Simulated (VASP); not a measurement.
# MgS (Fm-3m) in VASP: single point with PBE

Aim: the single point of MgS with PBE.

Program: VASP 6.6.1. These are calculated values, not measurements. Logs are shortened: lines on timing, memory, paths and dates and some standing lists are left out, and cuts for length are marked.

**1. The cell of the first run**

The structure is cubic, space group Fm-3m (No. 225). The conventional cell has a = 5.230 Å, b = 5.230 Å, c = 5.230 Å, α = 90.00°, β = 90.00°, γ = 90.00°. Within 3.4 Å of Mg (site symmetry m-3m) lie 6 S at 2.61 Å. S (site symmetry m-3m) has 6 Mg at 2.61 Å within 3.4 Å.

**2. Single point, PBE**

Contents of INCAR:

```
ALGO = Normal
EDIFF = 1E-6
ENCUT = 600
GGA = PE
GGA_COMPAT = F
ISIF = 2
ISMEAR = 0
LASPH = T
LCHARG = T
LELF = T
LREAL = F
LVHAR = T
LWAVE = F
NBANDS = 11
NELM = 120
PREC = Accurate
SIGMA = 0.02
```

Contents of KPOINTS:

```
k-points
0
Gamma
  8 8 8
```

Contents of POSCAR:

```
MgS
1.0
    0.0000000000      2.6147705257      2.6147705257
    2.6147705257      0.0000000000      2.6147705257
    2.6147705257      2.6147705257      0.0000000000
Mg S
1 1
Direct
    0.0000000000      0.0000000000      0.0000000000
    0.5000000000      0.5000000000      0.5000000000
```

Potentials or basis: VASP PAW PBE potentials, release 64 (Mg, S).

Command:

```sh
$ cat potpaw_PBE.64/Mg/POTCAR potpaw_PBE.64/S/POTCAR > POTCAR
$ mpirun -np 1 vasp_std > vasp.out
```

OUTCAR:

```text
EDIFF = 1E-6
   ENCUT = 600
   GGA = PE
   ISIF = 2
   ISMEAR = 0
   LASPH = T
   LREAL = F
   NELM = 120
   PREC = Accurate

 ion  position               nearest neighbor table
   1  0.000  0.000  0.000-   2 2.61   2 2.61   2 2.61   2 2.61   2 2.61   2 2.61
   2  0.500  0.500  0.500-   1 2.61   1 2.61   1 2.61   1 2.61   1 2.61   1 2.61

  LATTYP: Found a face centered cubic cell.
 ALAT       =     5.2295410514

  Lattice vectors:

 A1 = (   0.0000000000,   2.6147705257,   2.6147705257)
 A2 = (   2.6147705257,   0.0000000000,   2.6147705257)
 A3 = (   2.6147705257,   2.6147705257,   0.0000000000)

Analysis of symmetry for initial positions (statically):
=====================================================================
 Subroutine PRICEL returns:
 Original cell was already a primitive cell.

 Routine SETGRP: Setting up the symmetry group for a
 face centered cubic supercell.

 Subroutine GETGRP returns: Found 48 space group operations
 (whereof 48 operations were pure point group operations)
 out of a pool of 48 trial point group operations.

The static configuration has the point symmetry O_h .

Analysis of symmetry for dynamics (positions and initial velocities):
=====================================================================
 Subroutine PRICEL returns:
 Original cell was already a primitive cell.

 Routine SETGRP: Setting up the symmetry group for a
 face centered cubic supercell.

 Subroutine GETGRP returns: Found 48 space group operations
 (whereof 48 operations were pure point group operations)
 out of a pool of 48 trial point group operations.

The dynamic configuration has the point symmetry O_h .

 Subroutine INISYM returns: Found 48 space group operations
 (whereof 48 operations are pure point group operations),
 and found     1 'primitive' translations

----------------------------------------------------------------------------------------

                                     Primitive cell

  volume of cell :      35.7545

  direct lattice vectors                    reciprocal lattice vectors
     0.000000000  2.614770526  2.614770526    -0.191221369  0.191221369  0.191221369
     2.614770526  0.000000000  2.614770526     0.191221369 -0.191221369  0.191221369
     2.614770526  2.614770526  0.000000000     0.191221369  0.191221369 -0.191221369

  length of vectors
     3.697843940  3.697843940  3.697843940     0.331205127  0.331205127  0.331205127

  position of ions in fractional coordinates (direct lattice)
     0.000000000  0.000000000  0.000000000
     0.500000000  0.500000000  0.500000000

  ion indices of the primitive-cell ions
   primitive index   ion index
                 1           1
                 2           2

----------------------------------------------------------------------------------------

 KPOINTS: k-points

Automatic generation of k-mesh.
 Grid dimensions read from file:
 generate k-points for:    8    8    8

 Generating k-lattice:

  Cartesian coordinates                     Fractional coordinates (reciprocal lattice)
    -0.023902671  0.023902671  0.023902671     0.125000000  0.000000000  0.000000000
     0.023902671 -0.023902671  0.023902671     0.000000000  0.125000000  0.000000000
     0.023902671  0.023902671 -0.023902671     0.000000000  0.000000000  0.125000000

  Length of vectors
     0.041400641  0.041400641  0.041400641

  Shift w.r.t. Gamma in fractional coordinates (k-lattice)
     0.000000000  0.000000000  0.000000000

 Subroutine IBZKPT returns following result:
 ===========================================

 Found     29 irreducible k-points:

 Following reciprocal coordinates:
            Coordinates               Weight
  0.000000  0.000000  0.000000      1.000000
  0.125000  0.000000  0.000000      8.000000
  0.250000  0.000000  0.000000      8.000000
  0.375000  0.000000  0.000000      8.000000
  0.500000  0.000000  0.000000      4.000000
  0.125000  0.125000  0.000000      6.000000
[... 16 lines left out ...]
  0.500000  0.250000  0.125000     48.000000
 -0.375000  0.250000  0.125000     24.000000
 [... further k-points ...]
   k-points           NKPTS =     29   k-points in BZ     NKDIM =     29   number of bands    NBANDS=     11
   number of dos      NEDOS =    301   number of ions     NIONS =      2
   total plane-waves  NPLWV =  27000
   dimension x,y,z NGX =    30 NGY =   30 NGZ =   30
   dimension x,y,z NGXF=    60 NGYF=   60 NGZF=   60
   ions per type =               1   1
   NGX,Y,Z   is equivalent  to a cutoff of  13.49, 13.49, 13.49 a.u.
   NGXF,Y,Z  is equivalent  to a cutoff of  26.97, 26.97, 26.97 a.u.
 SYSTEM =  unknown system
   PREC   = accura    normal or accurate (medium, high low for compatibility)
   ISTART =      0    job   : 0-new  1-cont  2-samecut
   ICHARG =      2    charge: 1-file 2-atom 10-const
   ISPIN  =      1    spin polarized calculation?
   LNONCOLLINEAR =      F non collinear calculations
   LSORBIT =      F    spin-orbit coupling
   LASPH  =      T    aspherical Exc in radial PAW
   ENCUT  =  600.0 eV  44.10 Ry    6.64 a.u.   7.39  7.39  7.39*2*pi/ulx,y,z
   NELM   =    120;   NELMIN=  2; NELMDL= -5     # of ELM steps
   EDIFF  = 0.1E-05   stopping-criterion for ELM
   LREAL  =      F    real-space projection
   EDIFFG = 0.1E-04   stopping-criterion for IOM
   NSW    =      0    number of steps for IOM
   IBRION =     -1    ionic relax: 0-MD 1-quasi-New 2-CG
   NFREE  =      0    steps in history (QN), initial steepest desc. (CG)
   ISIF   =      2    stress and relaxation
   ISYM   =      2    0-nonsym 1-usesym 2-fastsym
   POTIM  = 0.5000    time-step for ionic-motion
   TEBEG  =    0.0;   TEEND  =   0.0 temperature during run
   PSTRESS=    0.0 pullay stress
   NELECT =       8.0000    total number of electrons
   NUPDOWN=      -1.0000    fix difference up-down
   EMIN   =  10.00;   EMAX   =-10.00  energy-range for DOS
   EFERMI =   0.00;   METHOD = LEGACY
   ISMEAR =     0;   SIGMA  =   0.02  broadening in eV -4-tet -1-fermi 0-gaus
   EFERMI_NEDOS =   21; number of points for ismear=-14 and -15
   IALGO  =     38    algorithm
   IMIX   =      4    mixing-type and parameters
     AMIX     =   0.40;   BMIX     =  1.00
     AMIX_MAG =   1.60;   BMIX_MAG =  1.00
  volume/ion in A,a.u.               =      17.88       120.64
  Fermi-wavevector in a.u.,A,eV,Ry     =   0.993866  1.878135 13.439427  0.987770
  Thomas-Fermi vector in A             =   2.125778
   LORBIT       =      0    0 simple, 1 ext, 2 COOP (PROOUT), +10 PAW based schemes
   GGA     = PE    functional components
   LHFCALC =     F    Hartree Fock is set to
   AEXX    =    0.0000 exact exchange contribution
   IVDW    =     0    specifies the selected vdW correction
   LEPSILON=     F    determine dielectric tensor
   LRPA    =     F    only Hartree local field effects (RPA)
 non-spin polarized calculation
 Gauss-broadening in eV      SIGMA  =   0.02
  energy-cutoff  :      600.00
  volume of cell :       35.75
 maximum number of plane-waves:      1243
 NGX is ok and might be reduce to    30

 number of electron       7.9999999 magnetization

 Free energy of the ion-electron system (eV)
  ---------------------------------------------------
  ext. energy  EPLUGINS =         0.00000000
  ---------------------------------------------------
  free energy    TOTEN  =        -8.50328078 eV

  energy without entropy =       -8.50328078  energy(sigma->0) =       -8.50328078

 E-fermi :   3.7614     XC(G=0):  -9.6262

 val. band max:        3.5915357602   @ k =   0.0000   0.0000   0.0000
 cond. band min:       6.3340236766   @ k =   0.5000   0.5000   0.0000
 fundamental gap:      2.7424879164
 Fermi energy:         3.7613916920

 k-point     1 :       0.0000    0.0000    0.0000
  band No.  band energies     occupation
      1      -8.9901      2.00000
      2       3.5915      2.00000
      3       3.5915      2.00000
      4       3.5915      2.00000
      5       7.1838      0.00000
      6      11.5550      0.00000
      7      11.5550      0.00000
      8      11.5550      0.00000
      9      13.9236      0.00000
     10      13.9236      0.00000
     11      16.0940      0.00000

 k-point     2 :       0.1250    0.0000    0.0000
  band No.  band energies     occupation
      1      -8.8428      2.00000
      2       2.5537      2.00000
      3       3.4938      2.00000
      4       3.4938      2.00000
      5       7.9919      0.00000
      6      11.2250      0.00000
      7      11.7948      0.00000
      8      11.7948      0.00000
      9      13.2780      0.00000
     10      13.2780      0.00000
     11      16.1752      0.00000

 k-point     3 :       0.2500    0.0000    0.0000
  band No.  band energies     occupation
      1      -8.4450      2.00000
      2       0.8224      2.00000
      3       3.2801      2.00000
      4       3.2801      2.00000
      5       8.4937      0.00000
      6      11.3944      0.00000
      7      11.3944      0.00000
      8      11.8109      0.00000
      9      13.8554      0.00000
     10      13.8554      0.00000
     11      15.3796      0.00000

 k-point     4 :       0.3750    0.0000    0.0000
  band No.  band energies     occupation
      1      -7.9617      2.00000
      2      -0.5927      2.00000
      3       3.0916      2.00000
      4       3.0916      2.00000
      5       8.2512      0.00000
      6      10.7268      0.00000
      7      10.7268      0.00000
      8      13.1970      0.00000
      9      15.1085      0.00000
     10      15.7955      0.00000
     11      15.7955      0.00000

 k-point     5 :       0.5000    0.0000    0.0000
  band No.  band energies     occupation
      1      -7.7230      2.00000
      2      -1.1577      2.00000
      3       3.0194      2.00000
      4       3.0194      2.00000
      5       8.1180      0.00000
      6      10.4806      0.00000
      7      10.4806      0.00000
      8      13.5396      0.00000
      9      15.6627      0.00000
     10      17.9193      0.00000
     11      17.9193      0.00000
[... 211 lines left out ...]
 k-point    21 :       0.5000    0.5000    0.0000
  band No.  band energies     occupation
      1      -7.3636      2.00000
      2      -0.5226      2.00000
      3       1.9430      2.00000
      4       1.9430      2.00000
      5       6.3340      0.00000
      6       8.0322      0.00000
      7      15.4473      0.00000
      8      16.3670      0.00000
      9      16.8082      0.00000
     10      16.8082      0.00000
     11      19.3642      0.00000

 k-point    22 :       0.3750    0.2500    0.1250
  band No.  band energies     occupation
      1      -8.1343      2.00000
      2       0.5629      2.00000
      3       2.1715      2.00000
      4       2.9348      2.00000
      5       9.3155      0.00000
      6      10.0964      0.00000
      7      10.6313      0.00000
      8      12.7208      0.00000
      9      13.6863      0.00000
     10      16.4943      0.00000
     11      18.3519      0.00000

 k-point    23 :       0.5000    0.2500    0.1250
  band No.  band energies     occupation
      1      -7.7271      2.00000
      2      -0.2565      2.00000
      3       1.6434      2.00000
      4       2.6284      2.00000
      5       9.1677      0.00000
      6       9.9520      0.00000
      7      11.3697      0.00000
      8      12.5165      0.00000
      9      15.1776      0.00000
     10      17.7623      0.00000
     11      18.3789      0.00000

 k-point    24 :      -0.3750    0.2500    0.1250
  band No.  band energies     occupation
      1      -7.5333      2.00000
      2      -0.6375      2.00000
      3       1.5019      2.00000
      4       2.4700      2.00000
      5       9.1244      0.00000
      6       9.6692      0.00000
      7      11.9607      0.00000
      8      12.9373      0.00000
      9      15.7911      0.00000
     10      16.7613      0.00000
     11      19.0620      0.00000

 [... further k-points ...]

------------------------ aborting loop because EDIFF is reached ----------------------------------------

  FORCE on cell =-STRESS in cart. coord.  units (eV):
  Direction    XX          YY          ZZ          XY          YZ          ZX
  --------------------------------------------------------------------------------------
  -------------------------------------------------------------------------------------
  Total       -0.0582677     -0.0582677     -0.0582677     -0.0000000      0.0000000     -0.0000000
  in kB       -2.6110038     -2.6110038     -2.6110038     -0.0000000      0.0000000     -0.0000000
  external PRESSURE =      -2.6110038 kB  Pullay stress =       0.0000000 kB

 VOLUME and BASIS-vectors are now :
 -----------------------------------------------------------------------------
  energy-cutoff  :      600.00
  volume of cell :       35.75
      direct lattice vectors                 reciprocal lattice vectors
     0.000000000  2.614770526  2.614770526    -0.191221369  0.191221369  0.191221369
     2.614770526  0.000000000  2.614770526     0.191221369 -0.191221369  0.191221369
     2.614770526  2.614770526  0.000000000     0.191221369  0.191221369 -0.191221369

 POSITION                                       TOTAL-FORCE (eV/Angst)
 -----------------------------------------------------------------------------------
      0.00000      0.00000      0.00000         0.000000     -0.000000      0.000000
      2.61477      2.61477      2.61477        -0.000000      0.000000     -0.000000
 -----------------------------------------------------------------------------------
    total drift:                               -0.000000     -0.000000      0.000000

  FREE ENERGIE OF THE ION-ELECTRON SYSTEM (eV)
  ---------------------------------------------------
  free  energy   TOTEN  =        -8.5032807779 eV

  energy  without entropy=       -8.5032807779  energy(sigma->0) =       -8.50328078
```

Run time: 13 s. Hardware: 1 thread of Intel Xeon 8481C, shared host; peak memory 0.17 GiB.

What came out:

```
Free energy            : -8.5033 eV
Pressure               : -0.3 GPa
Band gap on the k mesh : 2.74 eV (least direct gap 3.59 eV)
```
